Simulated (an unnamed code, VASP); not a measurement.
**Ca in VASP and in the unnamed code**

INCAR

```
PREC = Accurate
ENCUT = 520
EDIFF = 1E-6
ISMEAR = -1
SIGMA = 0.1
LREAL = False
LASPH = True
NELM = 60
ALGO = Normal
ISIF = 2
LWAVE = False
LCHARG = False
GGA = CA
NBANDS = 11
```

KPOINTS

```
regular mesh
0
Gamma
  17 17 17
```

File POSCAR:

```
Ca
1.0
    0.0000000000      2.5600108561      2.5600108561
    2.5600108561      0.0000000000      2.5600108561
    2.5600108561      2.5600108561      0.0000000000
Ca
1
Direct
    0.0000000000      0.0000000000      0.0000000000
```

Input for the unnamed code:

```yaml
crystal:
  lattice:
    - [0.0, 2.5600108561, 2.5600108561]
    - [2.5600108561, 0.0, 2.5600108561]
    - [2.5600108561, 2.5600108561, 0.0]
  atoms:
    - { symbol: Ca, position: [0.0, 0.0, 0.0] }
hamiltonian:
  xc: lda
  pseudopotentials:
    kind: paw
    paw:
      Ca: "pseudopotentials/Ca.paw"
basis:
  ecutwfc: 420
  fft_grid_basis: typed
kpoints:
  mp_grid: { grid: [17, 17, 17], shift: [0, 0, 0] }
magnetization:
  spin_polarized: false
scf:
  occupations: { method: fermi_dirac, width: 0.1 }
output:
  stress: true
```

Alike in both runs: task single point; functional LDA; k mesh 17 × 17 × 17; occupations fermi-dirac, width 0.1 eV; no spin polarisation.

```csv
,VASP,unnamed code
version,VASP 6.6.1,unnamed code
potentials or method,"VASP PAW LDA potentials, release 64 (Ca_sv), cutoff 520 eV","plane waves (420 eV) with PAW, scalar-relativistic"
valence electrons in the cell,10,10
```

|  | VASP | unnamed code | unnamed code less VASP |
| --- | --- | --- | --- |
| pressure (GPa) | 3.0 | 3.0 | 0.00 |

LDA's correlation is that of Perdew and Zunger in VASP and of Perdew and Wang (1992) in the unnamed code.
